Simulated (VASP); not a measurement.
A run of VASP 6.6.1:

The input INCAR:

```
SYSTEM = BaGaGeH
  PREC = Accurate
  ENCUT = 410
  EDIFF = 1E-6
  ISMEAR = 1
  SIGMA = 0.15
  LREAL = .FALSE.
  LASPH = .TRUE.
  NELM = 120
  ALGO = Normal
  ISIF = 2
  LWAVE = .FALSE.
  LCHARG = .TRUE.
  GGA = PE
  LELF = .TRUE.
  LVHAR = .TRUE.
  NBANDS = 48
  GGA_COMPAT = .FALSE.
```

KPOINTS

```
Automatic mesh
0
G
  3 3 2
  0 0 0
```

Contents of POSCAR:

```
BaGaGeH
1.0
    4.5026900000     -0.0733920000     -0.5605310000
   -0.0027710000      5.9195570000     -0.0741830000
    0.2205660000      0.0465120000      6.5428840000
Ge Ba Ga H
2 2 2 2
Direct
    0.9510712371      0.1785226401      0.6758917408
    0.0553681662      0.5989546864      0.6381401274
    0.2155618610      0.6959522757      0.1883030378
    0.7051141578      0.1983561487      0.1299709728
    0.4384507518      0.0080625659      0.5683900775
    0.6638196764      0.7546494362      0.8556437293
    0.2763587382      0.3632804321      0.5218071835
    0.2497471298      0.1030511016      0.3089218223
```

Potentials or basis: VASP PAW PBE potentials, release 64 (Ge_d, Ba_sv, Ga_d, H).

Run with:

```sh
$ cat potpaw_PBE.64/Ge_d/POTCAR potpaw_PBE.64/Ba_sv/POTCAR potpaw_PBE.64/Ga_d/POTCAR potpaw_PBE.64/H/POTCAR > POTCAR
$ mpirun -np 1 vasp_std > vasp.out
```

Hardware: 1 thread of Intel(R) Xeon(R) Processor (Emerald Rapids), with other jobs on the host.

Problem. How long does it take, and how much memory?

Solution. Run time: 93 s on 1 thread of Intel(R) Xeon(R) Processor (Emerald Rapids) (shared host), peak memory 0.25 GiB. Counts: scf iterations 15, k points 10.
